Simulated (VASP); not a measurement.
# HfO2 (P6_3mc) in VASP: settings compared, part 2 of 2

VASP 6.6.1. The steps go on from the part before.

**4. Single point, r2SCAN+rVV10**

This run uses another cell than the first one, of 12.84 Å³/atom.

Input file POSCAR:

```
HfO2
1.0
    3.2446263301      0.0000000000      0.0000000000
   -1.6223131651      2.8099288277      0.0000000000
    0.0000000000      0.0000000000      8.4530804290
Hf O
2 4
Direct
    0.3333333333      0.6666666667      0.6233509306
    0.6666666667      0.3333333333      0.1233509306
    0.6666666667      0.3333333333      0.7376886286
    0.3333333333      0.6666666667      0.2376886286
    0.0000000000      0.0000000000      0.0139624409
    0.0000000000      0.0000000000      0.5139624409
```

Input file INCAR.step1:

```
SYSTEM = HfO2
PREC = Accurate
ENCUT = 520
ISMEAR = -1
SIGMA = 0.03
LREAL = .FALSE.
LASPH = .TRUE.
NELM = 100
NBANDS = 31
GGA = PE
ALGO = Normal
EDIFF = 1E-4
LWAVE = .TRUE.
LCHARG = .FALSE.
```

Input file INCAR.step2:

```
SYSTEM = HfO2
PREC = Accurate
ENCUT = 520
EDIFF = 1E-6
ISMEAR = -1
SIGMA = 0.03
LREAL = .FALSE.
LASPH = .TRUE.
NELM = 100
ALGO = Normal
ISIF = 2
LWAVE = .FALSE.
LCHARG = .FALSE.
METAGGA = R2SCAN
LMIXTAU = .TRUE.
LUSE_VDW = .TRUE.
IVDW_NL = 2
BPARAM = 11.95
CPARAM = 0.0093
NBANDS = 31
ISTART = 1
```

Input file KPOINTS:

```
Automatic mesh
0
G
  12 12 4
  0 0 0
```

Command:

```sh
$ cat potpaw_PBE.64/Hf_pv/POTCAR potpaw_PBE.64/O/POTCAR > POTCAR
$ cp INCAR.step1 INCAR
$ mpirun -np 1 vasp_std > vasp.out
$ cp INCAR.step2 INCAR
$ mpirun -np 1 vasp_std > vasp.out
```

Run time: 4.1 min. Hardware: 1 thread of Intel Xeon 6975P-C (Granite Rapids), shared host; peak memory 0.4 GiB.

It converged, with:

- Free energy: -134.7773 eV
- Pressure: -2.7 GPa
- Largest force: 0.201 eV/Å
- Band gap on the k mesh: 4.88 eV (least direct gap 5.22 eV)

Forces on the atoms (eV/Å):
```
Hf   0.000  0.000 -0.001
Hf   0.000  0.000 -0.001
O    0.000  0.000 -0.199
O    0.000  0.000 -0.199
O    0.000  0.000  0.201
O    0.000  0.000  0.201
```

Stress tensor (GPa, compression positive):
```
-3.15  0.00  0.00
 0.00 -3.15  0.00
 0.00  0.00 -1.67
```

Levels at points of the mesh, in eV from the valence-band top:
```csv
k point,band 20,band 21,band 22,band 23,band 24,band 25
"(0.00, 0.00, 0.00)",-0.52,-0.52,0.00,5.33,5.33,5.44
"(0.50, 0.00, 0.00)",-1.24,-0.67,-0.38,4.88,5.44,6.07
"(0.00, 0.00, 0.50)",-0.61,-0.61,-0.61,5.38,5.38,5.38
"(0.50, 0.00, 0.50)",-1.40,-0.63,-0.63,5.17,5.17,6.21
```

Caveat: the PAW data sets were made with another functional, which shifts forces and pressure a little; spin-orbit coupling is left out, which moves the levels of the heavy elements. A k mesh can miss the band edges.

**5. Single point, r2SCAN+rVV10**

This run uses another cell than the first one, of 12.84 Å³/atom.

POSCAR is that of step 4.

Input file INCAR.step1:

```
PREC = Accurate ; ENCUT = 520
ISMEAR = -1 ; SIGMA = 0.03
LREAL = F ; LASPH = T
NELM = 100 ; NBANDS = 31
GGA = PE ; ALGO = Normal
EDIFF = 1E-4 ; LWAVE = T
LCHARG = F
```

Input file INCAR.step2:

```
PREC = Accurate ; ENCUT = 520
EDIFF = 1E-6 ; ISMEAR = -1
SIGMA = 0.03 ; LREAL = F
LASPH = T ; NELM = 100
ALGO = Normal ; ISIF = 2
LWAVE = F ; LCHARG = F
METAGGA = R2SCAN ; LMIXTAU = T
LUSE_VDW = T ; IVDW_NL = 2
BPARAM = 11.95 ; CPARAM = 0.0093
NBANDS = 31 ; ISTART = 1
```

Input file KPOINTS:

```
regular mesh
0
Gamma
  12 12 4
```

Potentials or basis: VASP PAW PBE potentials, release 64 (Hf_pv, O).

Command:

```sh
$ cat potpaw_PBE.64/Hf_pv/POTCAR potpaw_PBE.64/O/POTCAR > POTCAR
$ cp INCAR.step1 INCAR
$ mpirun -np 1 vasp_std > vasp.out
$ cp INCAR.step2 INCAR
$ mpirun -np 1 vasp_std > vasp.out
```

OUTCAR:

```text
PREC = Accurate
   ENCUT = 520
   EDIFF = 1E-6
   ISMEAR = -1
   LREAL = F
   LASPH = T
   NELM = 100
   ISIF = 2
   METAGGA = R2SCAN
   IVDW_NL = 2
   BPARAM = 11.95
   ISTART = 1

 ion  position               nearest neighbor table
   1  0.333  0.667  0.623-   6 2.09   6 2.09   6 2.09   3 2.11   3 2.11   3 2.11
   2  0.667  0.333  0.123-   5 2.09   5 2.09   5 2.09   4 2.11   4 2.11   4 2.11
   3  0.667  0.333  0.738-   1 2.11   1 2.11   1 2.11
[... 1029 lines left out ...]
  -------------------------------------------------------------------------------------
  Total       -1.5173480     -1.5173480     -0.8057106      0.0000000      0.0000000      0.0000000
  in kB      -31.5442901    -31.5442901    -16.7499934      0.0000000      0.0000000      0.0000000
  external PRESSURE =     -26.6128579 kB  Pullay stress =       0.0000000 kB

 VOLUME and BASIS-vectors are now :
 -----------------------------------------------------------------------------
  energy-cutoff  :      520.00
  volume of cell :       77.07
      direct lattice vectors                 reciprocal lattice vectors
     3.244626330  0.000000000  0.000000000     0.308201900  0.177940450  0.000000000
    -1.622313165  2.809928828  0.000000000     0.000000000  0.355880900  0.000000000
     0.000000000  0.000000000  8.453080429     0.000000000  0.000000000  0.118300069

 POSITION                                       TOTAL-FORCE (eV/Angst)
 -----------------------------------------------------------------------------------
     -0.00000      1.87329      5.26924         0.000000     -0.000000     -0.001474
      1.62231      0.93664      1.04270        -0.000000      0.000000     -0.001474
      1.62231      0.93664      6.23574        -0.000000      0.000000     -0.199230
     -0.00000      1.87329      2.00920         0.000000      0.000000     -0.199230
      0.00000      0.00000      0.11803         0.000000      0.000000      0.200703
      0.00000      0.00000      4.34457         0.000000      0.000000      0.200703
 -----------------------------------------------------------------------------------
    total drift:                               -0.000000     -0.000000     -0.001598

  FREE ENERGIE OF THE ION-ELECTRON SYSTEM (eV)
  ---------------------------------------------------
  free  energy   TOTEN  =      -134.7773081338 eV

  energy  without entropy=     -134.7773081338  energy(sigma->0) =     -134.77730813
```

Wall time 3.6 min (1 thread of Intel Xeon 6975P-C (Granite Rapids), shared host); peak memory 0.41 GiB.

What came out:

```yaml
Free_energy: -134.7773 eV
Pressure: -2.7 GPa
Largest_force: 0.201 eV/Å
Band_gap_on_the_k_mesh: 4.88 eV (least direct gap 5.22 eV)
```

Forces in eV/Å, atoms in the order of the input:
```
Hf   0.000  0.000 -0.001
Hf   0.000  0.000 -0.001
O    0.000  0.000 -0.199
O    0.000  0.000 -0.199
O    0.000  0.000  0.201
O    0.000  0.000  0.201
```

Levels at points of the mesh, in eV from the valence-band top:
```tsv
k point	band 19	band 20	band 21	band 22	band 23	band 24	band 25	band 26
(0.00, 0.00, 0.00)	-0.71	-0.52	-0.52	0.00	5.33	5.33	5.44	5.44
(0.50, 0.00, 0.00)	-1.59	-1.24	-0.67	-0.38	4.88	5.44	6.07	6.42
(0.00, 0.00, 0.50)	-0.61	-0.61	-0.61	-0.61	5.38	5.38	5.38	5.38
(0.50, 0.00, 0.50)	-1.40	-1.40	-0.63	-0.63	5.17	5.17	6.21	6.21
```

Caveat: the PAW data sets were made with another functional, which shifts forces and pressure a little; spin-orbit coupling is left out, which moves the levels of the heavy elements. A k mesh can miss the band edges.

**6. Overview**

```tsv
task	level	cell	k mesh	cutoff (eV)	gap on the mesh (eV)	pressure (GPa)	largest force (eV/Å)
single point	PBEsol	a = 3.227, b = 3.227, c = 9.186 Å, angles 90.0, 90.0, 120.0°, 6 atoms, atomic positions A	9 × 9 × 2	520	4.64	-2.4	0.19
relaxation of cell and atoms	PBEsol	relaxed from a = 2.864, b = 2.864, c = 9.612 Å, angles 90.0, 90.0, 120.0°, 6 atoms, atomic positions B	9 × 9 × 2	600	4.68	-0.1	-
single point	r2SCAN+rVV10	a = 3.245, b = 3.245, c = 8.453 Å, angles 90.0, 90.0, 120.0°, 6 atoms, atomic positions C	12 × 12 × 4	520	4.88	-2.7	0.20
```

Alike in all rows: potentials or basis VASP PAW PBE potentials, release 64 (Hf_pv, O); no spin polarisation; smearing fermi-dirac 0.03 eV.

Caveats: the PAW data sets were made with another functional, which shifts forces and pressure a little; spin-orbit coupling is left out, which moves the levels of the heavy elements; the volume moved by over 15 % at a fixed basis, so the end points are rough (at least some runs).

Absolute energies hang on the potentials; compare differences alone.
